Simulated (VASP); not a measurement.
Write the native input for VASP 6.6.1 that does the following.

| Quantity | Value |
| --- | --- |
| Task | single point |
| Functional | PBEsol |
| Potentials or basis | VASP PAW PBE potentials, release 64 (Ga_d, P, As) |
| Cutoff | 500 eV |
| k mesh | 12 × 12 × 12 |
| Occupations | gaussian, width 0.05 eV |
| Spin | no spin polarisation |
| Dipole correction | no |
| Further INCAR settings | ALGO = Normal; EDIFF = 1e-06; NBANDS = 26 |

The structure of Ga2AsP lies in POSCAR:

```
Ga2AsP
1.0
    2.0745015624      1.1977140354      5.7583215899
   -2.0745015624      1.1977140354      5.7583215899
    0.0000000000     -2.3954280709      5.7583215899
Ga P As
2 1 1
Direct
    0.9975557000      0.9975557000      0.9975557000
    0.5024910400      0.5024910400      0.5024910400
    0.6250197800      0.6250197800      0.6250197800
    0.1249334700      0.1249334700      0.1249334700
```

This cell differs from its parent crystal: ratio of the length along z to the lengths across it x 0.85, volume and fractional coordinates fixed.

One way to write it, as run:

INCAR

```
ALGO     = Normal         # electronic algorithm
EDIFF    = 1E-6           # SCF threshold, eV
ENCUT    = 500            # plane-wave cutoff, eV
GGA      = PS             # functional
GGA_COMPAT= F            
ISIF     = 2              # what is computed and relaxed
ISMEAR   = 0              # smearing method
LASPH    = T              # aspherical terms in the spheres
LCHARG   = F              # write CHGCAR
LREAL    = F              # projectors in reciprocal space
LWAVE    = F              # write WAVECAR
NBANDS   = 26             # bands
NELM     = 120            # most SCF steps
PREC     = Accurate       # precision mode
SIGMA    = 0.05           # smearing width, eV
```

KPOINTS

```
k-points
0
Gamma
  12 12 12
```

Potentials or basis: VASP PAW PBE potentials, release 64 (Ga_d, P, As).

Command:

```console
$ cat potpaw_PBE.64/Ga_d/POTCAR potpaw_PBE.64/P/POTCAR potpaw_PBE.64/As/POTCAR > POTCAR
$ mpirun -np 1 vasp_std > vasp.out
```

It gave:

```json
{"Pressure": "3.5 GPa", "Largest force": "2.574 eV/Å", "Band gap on the k mesh": "0.15 eV"}
```

Caveat: the stress differs along the axes, from -8 to 25 GPa; semilocal functionals underestimate gaps, and a narrow one can read as zero; the PAW data sets were made with another functional, which shifts forces and pressure a little.

Wall time 13 min on 1 thread of Oxide Virtual Turin-like Processor (shared host), peak memory 0.57 GiB.
